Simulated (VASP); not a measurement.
# Si (R-3m) in VASP: single point with r2SCAN

Aim: the single point of Si with r2SCAN.

Everything below comes from runs of VASP 6.6.1. Logs are shortened: lines on timing, memory, paths and dates and some standing lists are left out, and cuts for length are marked.

### 1 The cell of the first run

Symmetry: R-3m, No. 166, trigonal system. The conventional cell has a = 7.168 Å, b = 7.168 Å, c = 14.883 Å, α = 90.00°, β = 90.00°, γ = 120.00°. Within 3.1 Å of Si (site symmetry m) lie 6 Si at 2.34 to 2.60 Å. Within 3.2 Å of Si (site symmetry m) lie 7 Si at 2.42 to 3.01 Å.

### 2 Single point, r2SCAN

The input, POSCAR:

```
Si
1.0
    3.5842463861      2.0693656158      4.9608658917
   -3.5842463861      2.0693656158      4.9608658917
    0.0000000000     -4.1387312317      4.9608658917
Si
12
Direct
    0.0230748232      0.6598644419      0.0230748232
    0.0230748232      0.0230748232      0.6598644419
    0.6598644419      0.0230748232      0.0230748232
    0.9769251768      0.3401355581      0.9769251768
    0.3401355581      0.9769251768      0.9769251768
    0.9769251768      0.9769251768      0.3401355581
    0.2620506966      0.6033270354      0.2620506966
    0.2620506966      0.2620506966      0.6033270354
    0.6033270354      0.2620506966      0.2620506966
    0.7379493034      0.3966729646      0.7379493034
    0.3966729646      0.7379493034      0.7379493034
    0.7379493034      0.7379493034      0.3966729646
```

The input, INCAR.step1:

```
PREC     = Accurate       # precision mode
ENCUT    = 520            # plane-wave cutoff, eV
ISMEAR   = 0              # smearing method
SIGMA    = 0.1            # smearing width, eV
LREAL    = F              # projectors in reciprocal space
LASPH    = T              # aspherical terms in the spheres
NELM     = 80             # most SCF steps
NBANDS   = 36             # bands
GGA      = PE             # functional
ALGO     = Normal         # electronic algorithm
EDIFF    = 1E-4           # SCF threshold, eV
LWAVE    = T              # write WAVECAR
LCHARG   = F              # write CHGCAR
```

The input, INCAR.step2:

```
PREC     = Accurate       # precision mode
ENCUT    = 520            # plane-wave cutoff, eV
EDIFF    = 1E-7           # SCF threshold, eV
ISMEAR   = 0              # smearing method
SIGMA    = 0.1            # smearing width, eV
LREAL    = F              # projectors in reciprocal space
LASPH    = T              # aspherical terms in the spheres
NELM     = 80             # most SCF steps
ALGO     = Normal         # electronic algorithm
ISIF     = 2              # what is computed and relaxed
LWAVE    = F              # write WAVECAR
LCHARG   = F              # write CHGCAR
METAGGA  = R2SCAN         # meta-GGA
LMIXTAU  = T            
NBANDS   = 36             # bands
ISTART   = 1
```

The input, KPOINTS:

```
Automatic mesh
0
Gamma
  9 9 9
```

Potentials or basis: VASP PAW PBE potentials, release 64 (Si).

The run is started by

```
cat potpaw_PBE.64/Si/POTCAR > POTCAR
cp INCAR.step1 INCAR
mpirun -np 1 vasp_std > vasp.out
cp INCAR.step2 INCAR
mpirun -np 1 vasp_std > vasp.out
```

OUTCAR:

```text
PREC = Accurate
   ENCUT = 520
   EDIFF = 1E-7
   ISMEAR = 0
   LREAL = F
   LASPH = T
   NELM = 80
   ISIF = 2
   METAGGA = R2SCAN
   ISTART = 1

 ion  position               nearest neighbor table
   1  0.023  0.660  0.023-   4 2.34   7 2.42  11 2.51  12 2.51   2 2.60   3 2.60
   2  0.023  0.023  0.660-   6 2.34   8 2.42  10 2.51  11 2.51   1 2.60   3 2.60
   3  0.660  0.023  0.023-   5 2.34   9 2.42  10 2.51  12 2.51   2 2.60   1 2.60
   4  0.977  0.340  0.977-   1 2.34  10 2.42   9 2.51   8 2.51   6 2.60   5 2.60
   5  0.340  0.977  0.977-   3 2.34  11 2.42   7 2.51   8 2.51   6 2.60   4 2.60
   6  0.977  0.977  0.340-   2 2.34  12 2.42   9 2.51   7 2.51   5 2.60   4 2.60
   7  0.262  0.603  0.262-   1 2.42   8 2.45   9 2.45   5 2.51   6 2.51  11 3.01  12 3.01
   8  0.262  0.262  0.603-   2 2.42   7 2.45   9 2.45   4 2.51   5 2.51  11 3.01  10 3.01
   9  0.603  0.262  0.262-   3 2.42   8 2.45   7 2.45   4 2.51   6 2.51  10 3.01  12 3.01
  10  0.738  0.397  0.738-   4 2.42  12 2.45  11 2.45   3 2.51   2 2.51   9 3.01   8 3.01
  11  0.397  0.738  0.738-   5 2.42  12 2.45  10 2.45   1 2.51   2 2.51   7 3.01   8 3.01
  12  0.738  0.738  0.397-   6 2.42  10 2.45  11 2.45   3 2.51   1 2.51   9 3.01   7 3.01

  LATTYP: Found a trigonal (rhomboedric) cell.
 ALAT       =     6.4605949110
 COS(alpha) =     0.3844254082

  Lattice vectors:

 A1 = (   3.5842463861,   2.0693656158,   4.9608658917)
 A2 = (  -3.5842463861,   2.0693656158,   4.9608658917)
 A3 = (   0.0000000000,  -4.1387312317,   4.9608658917)

Analysis of symmetry for initial positions (statically):
=====================================================================
 Subroutine PRICEL returns:
 Original cell was already a primitive cell.

 Routine SETGRP: Setting up the symmetry group for a
 trigonal (rhombohedral) supercell.

 Subroutine GETGRP returns: Found 12 space group operations
 (whereof 12 operations were pure point group operations)
 out of a pool of 12 trial point group operations.

The static configuration has the point symmetry D_3d.

Analysis of symmetry for dynamics (positions and initial velocities):
=====================================================================
 Subroutine PRICEL returns:
 Original cell was already a primitive cell.

 Routine SETGRP: Setting up the symmetry group for a
 trigonal (rhombohedral) supercell.

 Subroutine GETGRP returns: Found 12 space group operations
 (whereof 12 operations were pure point group operations)
 out of a pool of 12 trial point group operations.

The dynamic configuration has the point symmetry D_3d.

 Subroutine INISYM returns: Found 12 space group operations
 (whereof 12 operations are pure point group operations),
 and found     1 'primitive' translations

----------------------------------------------------------------------------------------

                                     Primitive cell

  volume of cell :     220.7719

  direct lattice vectors                    reciprocal lattice vectors
     3.584246386  2.069365616  4.960865892     0.139499339  0.080539981  0.067192571
    -3.584246386  2.069365616  4.960865892    -0.139499339  0.080539981  0.067192571
     0.000000000 -4.138731232  4.960865892     0.000000000 -0.161079961  0.067192571

  length of vectors
     6.460594911  6.460594911  6.460594911     0.174532506  0.174532506  0.174532506

  position of ions in fractional coordinates (direct lattice)
     0.023074823  0.659864442  0.023074823
     0.023074823  0.023074823  0.659864442
     0.659864442  0.023074823  0.023074823
     0.976925177  0.340135558  0.976925177
     0.340135558  0.976925177  0.976925177
     0.976925177  0.976925177  0.340135558
     0.262050697  0.603327035  0.262050697
     0.262050697  0.262050697  0.603327035
     0.603327035  0.262050697  0.262050697
     0.737949303  0.396672965  0.737949303
     0.396672965  0.737949303  0.737949303
     0.737949303  0.737949303  0.396672965

  ion indices of the primitive-cell ions
   primitive index   ion index
                 1           1
                 2           2
                 3           3
                 4           4
                 5           5
                 6           6
                 7           7
                 8           8
                 9           9
                10          10
                11          11
                12          12

----------------------------------------------------------------------------------------

 KPOINTS: Automatic mesh

Automatic generation of k-mesh.
 Grid dimensions read from file:
 generate k-points for:    9    9    9

 Generating k-lattice:

  Cartesian coordinates                     Fractional coordinates (reciprocal lattice)
     0.015499927  0.008948887  0.007465841     0.111111111  0.000000000  0.000000000
    -0.015499927  0.008948887  0.007465841     0.000000000  0.111111111  0.000000000
     0.000000000 -0.017897773  0.007465841    -0.000000000 -0.000000000  0.111111111

  Length of vectors
     0.019392501  0.019392501  0.019392501

  Shift w.r.t. Gamma in fractional coordinates (k-lattice)
     0.000000000  0.000000000  0.000000000

 Subroutine IBZKPT returns following result:
 ===========================================

 Found     85 irreducible k-points:

 Following reciprocal coordinates:
            Coordinates               Weight
  0.000000  0.000000  0.000000      1.000000
  0.111111  0.000000 -0.000000      6.000000
  0.222222  0.000000 -0.000000      6.000000
  0.333333  0.000000 -0.000000      6.000000
  0.444444  0.000000 -0.000000      6.000000
  0.111111  0.111111 -0.000000      6.000000
[... 16 lines left out ...]
 -0.333333  0.333333  0.000000      6.000000
  0.444444  0.444444 -0.000000      6.000000
 [... further k-points ...]
   k-points           NKPTS =     85   k-points in BZ     NKDIM =     85   number of bands    NBANDS=     36
   number of dos      NEDOS =    301   number of ions     NIONS =     12
   total plane-waves  NPLWV = 110592
   dimension x,y,z NGX =    48 NGY =   48 NGZ =   48
   dimension x,y,z NGXF=    96 NGYF=   96 NGZF=   96
   ions per type =              12
   NGX,Y,Z   is equivalent  to a cutoff of  12.35, 12.35, 12.35 a.u.
   NGXF,Y,Z  is equivalent  to a cutoff of  24.70, 24.70, 24.70 a.u.
 SYSTEM =  unknown system
   PREC   = accura    normal or accurate (medium, high low for compatibility)
   ISTART =      1    job   : 0-new  1-cont  2-samecut
   ICHARG =      0    charge: 1-file 2-atom 10-const
   ISPIN  =      1    spin polarized calculation?
   LNONCOLLINEAR =      F non collinear calculations
   LSORBIT =      F    spin-orbit coupling
   LASPH  =      T    aspherical Exc in radial PAW
   ENCUT  =  520.0 eV  38.22 Ry    6.18 a.u.  12.01 12.01 12.01*2*pi/ulx,y,z
   NELM   =     80;   NELMIN=  2; NELMDL=  0     # of ELM steps
   EDIFF  = 0.1E-06   stopping-criterion for ELM
   LREAL  =      F    real-space projection
   EDIFFG = 0.1E-05   stopping-criterion for IOM
   NSW    =      0    number of steps for IOM
   IBRION =     -1    ionic relax: 0-MD 1-quasi-New 2-CG
   NFREE  =      0    steps in history (QN), initial steepest desc. (CG)
   ISIF   =      2    stress and relaxation
   ISYM   =      2    0-nonsym 1-usesym 2-fastsym
   POTIM  = 0.5000    time-step for ionic-motion
   TEBEG  =    0.0;   TEEND  =   0.0 temperature during run
   PSTRESS=    0.0 pullay stress
   NELECT =      48.0000    total number of electrons
   NUPDOWN=      -1.0000    fix difference up-down
   EMIN   =  10.00;   EMAX   =-10.00  energy-range for DOS
   EFERMI =   0.00;   METHOD = LEGACY
   ISMEAR =     0;   SIGMA  =   0.10  broadening in eV -4-tet -1-fermi 0-gaus
   EFERMI_NEDOS =   21; number of points for ismear=-14 and -15
   IALGO  =     38    algorithm
   IMIX   =      4    mixing-type and parameters
     AMIX     =   0.40;   BMIX     =  1.00
     AMIX_MAG =   1.60;   BMIX_MAG =  1.00
  volume/ion in A,a.u.               =      18.40       124.15
  Fermi-wavevector in a.u.,A,eV,Ry     =   0.984405  1.860256 13.184779  0.969054
  Thomas-Fermi vector in A             =   2.115636
   LORBIT       =      0    0 simple, 1 ext, 2 COOP (PROOUT), +10 PAW based schemes
   METAGGA = R2SCAN    functional components
   LHFCALC =     F    Hartree Fock is set to
   AEXX    =    0.0000 exact exchange contribution
   IVDW    =     0    specifies the selected vdW correction
   LEPSILON=     F    determine dielectric tensor
   LRPA    =     F    only Hartree local field effects (RPA)
 non-spin polarized calculation
 Gauss-broadening in eV      SIGMA  =   0.10
  energy-cutoff  :      520.00
  volume of cell :      220.77
 maximum number of plane-waves:      5977
   NGX = 25   NGY = 25   NGZ = 25

 number of electron      48.0000001 magnetization

 Free energy of the ion-electron system (eV)
  ---------------------------------------------------
  ext. energy  EPLUGINS =         0.00000000
  ---------------------------------------------------
  free energy    TOTEN  =       -97.91014894 eV

  energy without entropy =      -97.89140583  energy(sigma->0) =      -97.90077738

 E-fermi :   7.1416     XC(G=0): -10.3834

 val. band max:        7.1398920792   @ k =  -0.1111   0.2222   0.1111
 cond. band min:       7.1437339330   @ k =  -0.4444   0.4444   0.0000
 fundamental gap:      0.0038418538
 Fermi energy:         7.1416153230

 k-point     1 :       0.0000    0.0000    0.0000
  band No.  band energies     occupation
      1      -7.0074      2.00000
      2      -3.4936      2.00000
      3      -3.4936      2.00000
      4      -3.0964      2.00000
      5      -2.6421      2.00000
      6      -2.1762      2.00000
[... 28 lines left out ...]
     35      10.7710      0.00000
     36      11.3463      0.00000
[... 866 lines left out ...]
      6      -1.9538      2.00000
[... 28 lines left out ...]
     35      10.8903      0.00000
     36      11.2193      0.00000

 [... further k-points ...]

------------------------ aborting loop because EDIFF is reached ----------------------------------------

  FORCE on cell =-STRESS in cart. coord.  units (eV):
  Direction    XX          YY          ZZ          XY          YZ          ZX
  --------------------------------------------------------------------------------------
  -------------------------------------------------------------------------------------
  Total       -0.1462506     -0.1462506     -0.1630232      0.0000000      0.0000000     -0.0000000
  in kB       -1.0613644     -1.0613644     -1.1830859      0.0000000      0.0000000     -0.0000000
  external PRESSURE =      -1.1019382 kB  Pullay stress =       0.0000000 kB

 VOLUME and BASIS-vectors are now :
 -----------------------------------------------------------------------------
  energy-cutoff  :      520.00
  volume of cell :      220.77
      direct lattice vectors                 reciprocal lattice vectors
     3.584246386  2.069365616  4.960865892     0.139499339  0.080539981  0.067192571
    -3.584246386  2.069365616  4.960865892    -0.139499339  0.080539981  0.067192571
     0.000000000 -4.138731232  4.960865892     0.000000000 -0.161079961  0.067192571

 POSITION                                       TOTAL-FORCE (eV/Angst)
 -----------------------------------------------------------------------------------
     -2.28241      1.31775      3.50244         0.006519     -0.003764     -0.005307
      0.00000     -2.63550      3.50244         0.000000      0.007527     -0.005307
      2.28241      1.31775      3.50244        -0.006519     -0.003764     -0.005307
      2.28241     -1.31775     11.38016        -0.006519      0.003764      0.005307
     -2.28241     -1.31775     11.38016         0.006519      0.003764      0.005307
      0.00000      2.63550     11.38016         0.000000     -0.007527      0.005307
     -1.22322      0.70623      5.59302        -0.003409      0.001968     -0.002815
      0.00000     -1.41245      5.59302         0.000000     -0.003936     -0.002815
      1.22322      0.70623      5.59302         0.003409      0.001968     -0.002815
      1.22322     -0.70623      9.28958         0.003409     -0.001968      0.002815
     -1.22322     -0.70623      9.28958        -0.003409     -0.001968      0.002815
      0.00000      1.41245      9.28958         0.000000      0.003936      0.002815
 -----------------------------------------------------------------------------------
    total drift:                               -0.000000     -0.000000      0.000000

  FREE ENERGIE OF THE ION-ELECTRON SYSTEM (eV)
  ---------------------------------------------------
  free  energy   TOTEN  =       -97.9101489370 eV

  energy  without entropy=      -97.8914058303  energy(sigma->0) =      -97.90077738
```

Run time: 43 min. Hardware: 1 thread of Oxide Virtual Turin-like, shared host; peak memory 0.61 GiB.

Results:

```
Free energy            : -97.9101 eV
Pressure               : -0.1 GPa
Largest force          : 0.009 eV/Å
Band gap on the k mesh : zero (bands 24 and 25 overlap by 0.41 eV)
```

Forces on the atoms (eV/Å):
```
Si   0.007 -0.004 -0.005
Si   0.000  0.008 -0.005
Si  -0.007 -0.004 -0.005
Si  -0.007  0.004  0.005
Si   0.007  0.004  0.005
Si   0.000 -0.008  0.005
Si  -0.003  0.002 -0.003
Si   0.000 -0.004 -0.003
Si   0.003  0.002 -0.003
Si   0.003 -0.002  0.003
Si  -0.003 -0.002  0.003
Si   0.000  0.004  0.003
```

Caveat: semilocal functionals underestimate gaps, and a narrow one can read as zero; the PAW data sets were made with another functional, which shifts forces and pressure a little.
